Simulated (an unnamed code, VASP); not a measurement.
## SnO2 in VASP and in the unnamed code

```
Sn O
1.0
     3.22750    0.00000    0.00000
    -1.61375    2.79510    0.00000
     0.00000    0.00000   28.22899
Sn O
1 2
Direct
  0.33333 0.66667 0.31882
  0.66667 0.33333 0.35466
  0.00000 0.00000 0.28298
```

Alike in both runs: functional PBE; k mesh 12 × 12 × 1; occupations gaussian, width 0.1 eV; no spin polarisation.

The unnamed code relaxed the structure, and its values are those at the end. VASP's run is a single point on that final structure, the one shown.

```csv
,VASP,unnamed code
version,VASP 6.6.1,unnamed code
potentials or method,"VASP PAW PBE potentials, release 64 (Sn_d, O), cutoff 520 eV","scalar-relativistic, plane waves, PAW"
valence electrons in the cell,26,26
```

|  | VASP | unnamed code | unnamed code less VASP |
| --- | --- | --- | --- |
| gap on the k mesh at the Fermi level (eV) | 2.59 | 2.61 | +0.024 |
| least direct gap on the mesh (eV) | 3.15 | 3.17 | +0.016 |
| rms of the force components (eV/Å) | 0.024 | 0.000 | -0.0236 |

The unnamed code's warnings: slab cell height set.

Time and hardware:

- unnamed code: 13 s of wall time on 4 threads of an Intel Xeon 6975P-C (Granite Rapids), started by `dft run input.yaml --threads 4 --pin off --max-ram 11264MiB --backend cpu --events-out ev --progress --plain --runs-dir out`.

Each time is that of a single run on a host shared with other jobs, which can slow it. The unnamed code's time covers its whole relaxation, of 13 steps. The unnamed code was a development build.
